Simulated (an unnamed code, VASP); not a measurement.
Two plane-wave programs on InAs

```
In As
1.0
     4.39700    0.00000    0.00000
    -2.19850    3.80791    0.00000
     0.00000    0.00000   28.00000
In As
1 1
Direct
  0.33333 0.66667 0.50513
  0.66667 0.33333 0.49488
```

Alike in both runs: task single point; functional PBE; dispersion D3(BJ); k mesh 9 × 9 × 1; occupations gaussian, width 0.01 eV; no spin polarisation.

|  | VASP | unnamed code |
| --- | --- | --- |
| version | VASP 6.6.1 | unnamed code |
| potentials or method | VASP PAW PBE potentials, release 64 (In_d, As), cutoff 400 eV | scalar-relativistic, plane waves, PAW |
| valence electrons in the cell | 18 | 28 |

```tsv
	VASP	unnamed code	unnamed code less VASP
gap on the k mesh at the Fermi level (eV)	none	none	-
rms of the force components (eV/Å)	0.172	0.174	+0.0018
work function, face that differs most (eV)	4.79	4.79	+0.003
```

Atom by atom the forces differ by 0.002 eV/Å (rms over components). A gap of «none» marks a metal or a gap that the smearing closes. VASP's potentials hold 18 valence electrons a cell and the unnamed code's 28, so a difference there can come from the potentials and not from the codes.

Run times:

- unnamed code: 9.2 s of wall time on 1 thread of an Intel Xeon Platinum 8488C (Sapphire Rapids), started by `dft run input.yaml --threads 1 --pin off --max-ram 3072MiB --backend cpu --events-out ev --progress --plain --runs-dir out`.

Each time is that of a single run on a shared host, so it is rough. A run may also have computed things that aren't shown. The unnamed code was a development build.
